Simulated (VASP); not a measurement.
# WC (Amm2) in VASP: single point with PBEsol

Aim: the single point of WC with PBEsol.

Program: VASP 6.6.1. These are calculated values, not measurements. Logs are shortened: lines on timing, memory, paths and dates and some standing lists are left out, and cuts for length are marked.

## Step 1: The cell of the first run

The structure is orthorhombic, space group Amm2 (No. 38). The conventional cell has a = 2.828 Å, b = 2.898 Å, c = 5.020 Å, α = 90.00°, β = 90.00°, γ = 90.00°. W (site symmetry mm2) has 6 C at 2.03 to 2.28 Å within 2.7 Å. Within 2.7 Å of C (site symmetry mm2) lie 6 W at 2.03 to 2.28 Å.

## Step 2: Single point, PBEsol (atoms displaced along a vibrational mode)

INCAR

```
  PREC = Accurate
  ENCUT = 520
  EDIFF = 1E-6
  ISMEAR = 0
  SIGMA = 0.15
  LREAL = False
  LASPH = True
  NELM = 100
  ALGO = Normal
  ISIF = 2
  LWAVE = False
  LCHARG = False
  GGA = PS
  NBANDS = 16
```

KPOINTS

```
Automatic mesh
0
Gamma
  24 24 22
```

POSCAR

```
WC
1.0
    2.8984136670      0.0000000000      0.0000000000
   -1.4492068335      2.5100998663      0.0000000000
    0.0000000000      0.0000000000      2.8276119036
W C
1 1
Direct
   -0.0026028441     -0.0052056882      0.0000000000
    0.7065057190      0.4130114381      0.5000000000
```

Potentials or basis: VASP PAW PBE potentials, release 64 (W_sv, C).

Command:

```sh
$ cat potpaw_PBE.64/W_sv/POTCAR potpaw_PBE.64/C/POTCAR > POTCAR
$ mpirun -np 1 vasp_std > vasp.out
```

OUTCAR:

```text
PREC = Accurate
   ENCUT = 520
   EDIFF = 1E-6
   ISMEAR = 0
   LREAL = False
   LASPH = True
   NELM = 100
   ISIF = 2
   GGA = PS

 ion  position               nearest neighbor table
   1  0.997  0.995  0.000-   2 2.03   2 2.03   2 2.28   2 2.28   2 2.28   2 2.28
   2  0.707  0.413  0.500-   1 2.03   1 2.03   1 2.28   1 2.28   1 2.28   1 2.28

  LATTYP: Found a hexagonal cell.
 ALAT       =     2.8984136670
 C/A-ratio  =     0.9755722366

  Lattice vectors:

 A1 = (   2.8984136670,   0.0000000000,   0.0000000000)
 A2 = (  -1.4492068335,   2.5100998663,   0.0000000000)
 A3 = (   0.0000000000,   0.0000000000,   2.8276119036)

Analysis of symmetry for initial positions (statically):
=====================================================================
 Subroutine PRICEL returns:
 Original cell was already a primitive cell.

 Routine SETGRP: Setting up the symmetry group for a
 hexagonal supercell.

 Subroutine GETGRP returns: Found  4 space group operations
 (whereof  4 operations were pure point group operations)
 out of a pool of 24 trial point group operations.

The static configuration has the point symmetry C_2v.

Analysis of symmetry for dynamics (positions and initial velocities):
=====================================================================
 Subroutine PRICEL returns:
 Original cell was already a primitive cell.

 Routine SETGRP: Setting up the symmetry group for a
 hexagonal supercell.

 Subroutine GETGRP returns: Found  4 space group operations
 (whereof  4 operations were pure point group operations)
 out of a pool of 24 trial point group operations.

The dynamic configuration has the point symmetry C_2v.

 Subroutine INISYM returns: Found  4 space group operations
 (whereof  4 operations are pure point group operations),
 and found     1 'primitive' translations

----------------------------------------------------------------------------------------

                                     Primitive cell

  volume of cell :      20.5717

  direct lattice vectors                    reciprocal lattice vectors
     2.898413667  0.000000000  0.000000000     0.345016314  0.199195262  0.000000000
    -1.449206833  2.510099866  0.000000000     0.000000000  0.398390524  0.000000000
     0.000000000  0.000000000  2.827611904     0.000000000  0.000000000  0.353655323

  length of vectors
     2.898413667  2.898413667  2.827611904     0.398390524  0.398390524  0.353655323

  position of ions in fractional coordinates (direct lattice)
     0.997397156  0.994794312  0.000000000
     0.706505719  0.413011438  0.500000000

  ion indices of the primitive-cell ions
   primitive index   ion index
                 1           1
                 2           2

----------------------------------------------------------------------------------------

 KPOINTS: Automatic mesh

Automatic generation of k-mesh.
 Grid dimensions read from file:
 generate k-points for:   24   24   22

 Generating k-lattice:

  Cartesian coordinates                     Fractional coordinates (reciprocal lattice)
     0.014375680  0.008299803  0.000000000     0.041666667  0.000000000  0.000000000
     0.000000000  0.016599605  0.000000000     0.000000000  0.041666667  0.000000000
     0.000000000  0.000000000  0.016075242     0.000000000  0.000000000  0.045454545

  Length of vectors
     0.016599605  0.016599605  0.016075242

  Shift w.r.t. Gamma in fractional coordinates (k-lattice)
     0.000000000  0.000000000  0.000000000

 Subroutine IBZKPT returns following result:
 ===========================================

 Found   1884 irreducible k-points:

 Following reciprocal coordinates:
            Coordinates               Weight
  0.000000  0.000000  0.000000      1.000000
  0.041667 -0.000000  0.000000      4.000000
  0.000000  0.041667  0.000000      2.000000
  0.083333  0.000000  0.000000      4.000000
  0.000000  0.083333  0.000000      2.000000
  0.125000  0.000000  0.000000      4.000000
[... 16 lines left out ...]
  0.000000  0.458333  0.000000      2.000000
  0.500000  0.000000  0.000000      2.000000
 [... further k-points ...]
   k-points           NKPTS =   1884   k-points in BZ     NKDIM =   1884   number of bands    NBANDS=     16
   number of dos      NEDOS =    301   number of ions     NIONS =      2
   total plane-waves  NPLWV =  13824
   dimension x,y,z NGX =    24 NGY =   24 NGZ =   24
   dimension x,y,z NGXF=    48 NGYF=   48 NGZF=   48
   ions per type =               1   1
   NGX,Y,Z   is equivalent  to a cutoff of  13.77, 13.77, 14.11 a.u.
   NGXF,Y,Z  is equivalent  to a cutoff of  27.53, 27.53, 28.22 a.u.
 SYSTEM =  unknown system
   PREC   = accura    normal or accurate (medium, high low for compatibility)
   ISTART =      0    job   : 0-new  1-cont  2-samecut
   ICHARG =      2    charge: 1-file 2-atom 10-const
   ISPIN  =      1    spin polarized calculation?
   LNONCOLLINEAR =      F non collinear calculations
   LSORBIT =      F    spin-orbit coupling
   LASPH  =      T    aspherical Exc in radial PAW
   ENCUT  =  520.0 eV  38.22 Ry    6.18 a.u.   5.39  5.39  5.26*2*pi/ulx,y,z
   NELM   =    100;   NELMIN=  2; NELMDL= -5     # of ELM steps
   EDIFF  = 0.1E-05   stopping-criterion for ELM
   LREAL  =      F    real-space projection
   EDIFFG = 0.1E-04   stopping-criterion for IOM
   NSW    =      0    number of steps for IOM
   IBRION =     -1    ionic relax: 0-MD 1-quasi-New 2-CG
   NFREE  =      0    steps in history (QN), initial steepest desc. (CG)
   ISIF   =      2    stress and relaxation
   ISYM   =      2    0-nonsym 1-usesym 2-fastsym
   POTIM  = 0.5000    time-step for ionic-motion
   TEBEG  =    0.0;   TEEND  =   0.0 temperature during run
   PSTRESS=    0.0 pullay stress
   NELECT =      18.0000    total number of electrons
   NUPDOWN=      -1.0000    fix difference up-down
   EMIN   =  10.00;   EMAX   =-10.00  energy-range for DOS
   EFERMI =   0.00;   METHOD = LEGACY
   ISMEAR =     0;   SIGMA  =   0.15  broadening in eV -4-tet -1-fermi 0-gaus
   EFERMI_NEDOS =   21; number of points for ismear=-14 and -15
   IALGO  =     38    algorithm
   IMIX   =      4    mixing-type and parameters
     AMIX     =   0.40;   BMIX     =  1.00
     AMIX_MAG =   1.60;   BMIX_MAG =  1.00
  volume/ion in A,a.u.               =      10.29        69.41
  Fermi-wavevector in a.u.,A,eV,Ry     =   1.565820  2.958971 33.358675  2.451793
  Thomas-Fermi vector in A             =   2.668240
   LORBIT       =      0    0 simple, 1 ext, 2 COOP (PROOUT), +10 PAW based schemes
   GGA     = PS    functional components
   LHFCALC =     F    Hartree Fock is set to
   AEXX    =    0.0000 exact exchange contribution
   IVDW    =     0    specifies the selected vdW correction
   LEPSILON=     F    determine dielectric tensor
   LRPA    =     F    only Hartree local field effects (RPA)
 non-spin polarized calculation
 Gauss-broadening in eV      SIGMA  =   0.15
  energy-cutoff  :      520.00
  volume of cell :       20.57
 maximum number of plane-waves:       580
 NGX is ok and might be reduce to    24

 number of electron      18.0000000 magnetization

 Free energy of the ion-electron system (eV)
  ---------------------------------------------------
  ext. energy  EPLUGINS =         0.00000000
  ---------------------------------------------------
  free energy    TOTEN  =       -23.50505580 eV

  energy without entropy =      -23.50168794  energy(sigma->0) =      -23.50337187

 E-fermi :  11.1963     XC(G=0): -13.9620

 val. band max:       11.1951623107   @ k =   0.5000   0.3750   0.0000
 cond. band min:      11.2013250011   @ k =   0.5000   0.3333   0.0000
 fundamental gap:      0.0061626904
 Fermi energy:        11.1962555021

 k-point     1 :       0.0000    0.0000    0.0000
  band No.  band energies     occupation
      1     -62.8154      2.00000
      2     -26.8465      2.00000
      3     -26.7133      2.00000
      4     -26.7001      2.00000
      5      -3.4472      2.00000
      6       6.3583      2.00000
[... 8 lines left out ...]
     15      25.3203      0.00000
     16      26.5775      0.00000

 k-point     2 :       0.0417   -0.0000    0.0000
  band No.  band energies     occupation
      1     -62.8144      2.00000
      2     -26.8446      2.00000
      3     -26.7266      2.00000
      4     -26.7054      2.00000
      5      -3.4021      2.00000
      6       6.3826      2.00000
[... 8 lines left out ...]
     15      25.0923      0.00000
     16      26.8286      0.00000

 k-point     3 :       0.0000    0.0417    0.0000
  band No.  band energies     occupation
      1     -62.8144      2.00000
      2     -26.8444      2.00000
      3     -26.7168      2.00000
      4     -26.7158      2.00000
      5      -3.3975      2.00000
      6       6.3641      2.00000
[... 8 lines left out ...]
     15      25.3516      0.00000
     16      26.6999      0.00000

 k-point     4 :       0.0833    0.0000    0.0000
  band No.  band energies     occupation
      1     -62.8114      2.00000
      2     -26.8389      2.00000
      3     -26.7697      2.00000
      4     -26.7164      2.00000
      5      -3.2690      2.00000
      6       6.4405      2.00000
[... 8 lines left out ...]
     15      24.6877      0.00000
     16      27.3139      0.00000
[... 324 lines left out ...]
 k-point    22 :       0.4583    0.0000    0.0000
  band No.  band energies     occupation
      1     -62.7556      2.00000
      2     -27.5324      2.00000
      3     -26.8970      2.00000
      4     -26.7347      2.00000
      5      -0.3599      2.00000
      6       4.2996      2.00000
[... 8 lines left out ...]
     15      23.6230      0.00000
     16      27.8062      0.00000

 k-point    23 :       0.0000    0.4583    0.0000
  band No.  band energies     occupation
      1     -62.7548      2.00000
      2     -27.5482      2.00000
      3     -26.9108      2.00000
      4     -26.7253      2.00000
      5       0.4507      2.00000
      6       3.3300      2.00000
[... 8 lines left out ...]
     15      24.0888      0.00000
     16      29.6989      0.00000

 k-point    24 :       0.5000    0.0000    0.0000
  band No.  band energies     occupation
      1     -62.7545      2.00000
      2     -27.5459      2.00000
      3     -26.9003      2.00000
      4     -26.7328      2.00000
      5      -0.2896      2.00000
      6       4.2627      2.00000
[... 8 lines left out ...]
     15      23.3842      0.00000
     16      27.8261      0.00000

 [... further k-points ...]

------------------------ aborting loop because EDIFF is reached ----------------------------------------

  FORCE on cell =-STRESS in cart. coord.  units (eV):
  Direction    XX          YY          ZZ          XY          YZ          ZX
  --------------------------------------------------------------------------------------
  -------------------------------------------------------------------------------------
  Total       -0.3556832      2.0893299      1.8781871      0.0000000      0.0000000      0.0000000
  in kB      -27.7014684    162.7220608    146.2777440      0.0000000      0.0000000      0.0000000
  external PRESSURE =      93.7661121 kB  Pullay stress =       0.0000000 kB

 VOLUME and BASIS-vectors are now :
 -----------------------------------------------------------------------------
  energy-cutoff  :      520.00
  volume of cell :       20.57
      direct lattice vectors                 reciprocal lattice vectors
     2.898413667  0.000000000  0.000000000     0.345016314  0.199195262  0.000000000
    -1.449206833  2.510099866  0.000000000     0.000000000  0.398390524  0.000000000
     0.000000000  0.000000000  2.827611904     0.000000000  0.000000000  0.353655323

 POSITION                                       TOTAL-FORCE (eV/Angst)
 -----------------------------------------------------------------------------------
      1.44921      2.49703      0.00000         0.000000      3.825743      0.000000
      1.44921      1.03670      1.41381         0.000000     -3.825743      0.000000
 -----------------------------------------------------------------------------------
    total drift:                                0.000000     -0.000078      0.000000

  FREE ENERGIE OF THE ION-ELECTRON SYSTEM (eV)
  ---------------------------------------------------
  free  energy   TOTEN  =       -23.5050558050 eV

  energy  without entropy=      -23.5016879415  energy(sigma->0) =      -23.50337187
```

Wall time 3.3 min (1 thread of Intel Xeon Platinum 8488C (Sapphire Rapids), shared host); peak memory 0.68 GiB.

Results:

```
Free energy            : -23.5051 eV
Pressure               : 9.4 GPa
Largest force          : 3.826 eV/Å
Band gap on the k mesh : zero (bands 9 and 10 overlap by 1.42 eV)
```

Forces in eV/Å, atoms in the order of the input:
```
W    0.000  3.826  0.000
C    0.000 -3.826  0.000
```

Caveat: the cell differs from its parent crystal (atoms displaced along a vibrational mode); the stress differs along the axes, from -3 to 16 GPa; the PAW data sets were made with another functional, which shifts forces and pressure a little; spin-orbit coupling is left out, which moves the levels of the heavy elements.
